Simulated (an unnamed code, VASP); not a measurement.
# PbS: VASP beside the unnamed code

```
CELL_PARAMETERS angstrom
0.00000 2.92625 2.92625
2.92625 0.00000 2.92625
2.92625 2.92625 0.00000
ATOMIC_POSITIONS crystal
Pb 0.00000 0.00000 0.00000
S 0.50000 0.50000 0.50000
```

Alike in both runs: task single point; functional r2SCAN; k mesh 6 × 6 × 6; no spin polarisation.

|  | VASP | unnamed code |
| --- | --- | --- |
| version | VASP 6.6.1 | unnamed code |
| potentials or method | VASP PAW PBE potentials, release 64 (Pb_d, S) | plane waves, PAW |
| plane-wave cutoff (eV) | 550 | 500 |
| occupations | gaussian, width 0.01 eV | fixed |
| valence electrons in the cell | 20 | 20 |

```tsv
	VASP	unnamed code	unnamed code less VASP
gap on the k mesh at the Fermi level (eV)	0.46	0.44	-0.012
pressure (GPa)	4.1	4.1	0.00
```

VASP's potentials were made for PBE, not for r2SCAN.

Spin-orbit coupling is off throughout.

How long it took:

|  | VASP | unnamed code |
| --- | --- | --- |
| wall time | not given | 3.7 s |
| run on | 1 core | 2 threads |
| processor | Intel Xeon 8259CL | Intel Xeon at 2.5 GHz (Skylake/Cascade Lake) |
| launch command | `mpirun -np 1 vasp_std > vasp.out` | `dft run input.yaml --threads 2 --pin off --max-ram 3686MiB --backend cpu --events-out ev --progress --plain --runs-dir out` |

Each run was timed once on a shared host, so it is rough. A time includes anything else that the run computed. The unnamed code was a development build.
